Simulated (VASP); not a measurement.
Wanted: the native input for a VASP 6.6.1 run.

* Task: single point
* Functional: PBEsol
* Dispersion: D4
* Potentials or basis: VASP PAW PBE potentials, release 64 (Se, W_sv)
* Cutoff: 400 eV
* k mesh: 12 × 12 × 1
* Occupations: gaussian, width 0.04 eV
* Spin: no spin polarisation
* Dipole correction: yes
* Further INCAR settings: ALGO = Normal; EDIFF = 1e-06; NBANDS = 20; NELMDL = -8

The structure of WSe2 lies in POSCAR:

```
WSe2
1.0
    3.2724965763      0.0000000000      0.0000000000
   -1.6362482882      2.8340651689      0.0000000000
    0.0000000000      0.0000000000     26.1600000000
Se W
2 1
Direct
    0.6666666667      0.3333333333      0.2993538484
    0.6666666667      0.3333333333      0.4268247941
    0.3333333333      0.6666666667      0.3631660836
```

These files were run (other wordings do the same):

INCAR

```
  ALGO = Normal
  DIPOL = 0.5 0.5 0.363
  EDIFF = 1E-6
  ENCUT = 400
  GGA = PS
  GGA_COMPAT = F
  IDIPOL = 3
  ISIF = 2
  ISMEAR = 0
  IVDW = 13
  LASPH = T
  LCHARG = F
  LDIPOL = T
  LREAL = F
  LWAVE = F
  NBANDS = 20
  NELM = 120
  NELMDL = -8
  PREC = Accurate
  SIGMA = 0.04
```

KPOINTS

```
k-points
0
Gamma
  12 12 1
```

Potentials or basis: VASP PAW PBE potentials, release 64 (Se, W_sv).

Launch:

```console
$ cat potpaw_PBE.64/Se/POTCAR potpaw_PBE.64/W_sv/POTCAR > POTCAR
$ mpirun -np 1 vasp_std > vasp.out
```

It gave:

```json
{"Largest force": "0.127 eV/Å", "Band gap on the k mesh": "1.67 eV", "Dispersion energy per atom": "-0.192 eV"}
```

Caveat: the PAW data sets were made with another functional, which shifts forces and pressure a little; spin-orbit coupling is left out, which moves the levels of the heavy elements.

Wall time 2.3 min on 1 thread of Intel Xeon 8259CL, on a shared host, peak memory 0.33 GiB.
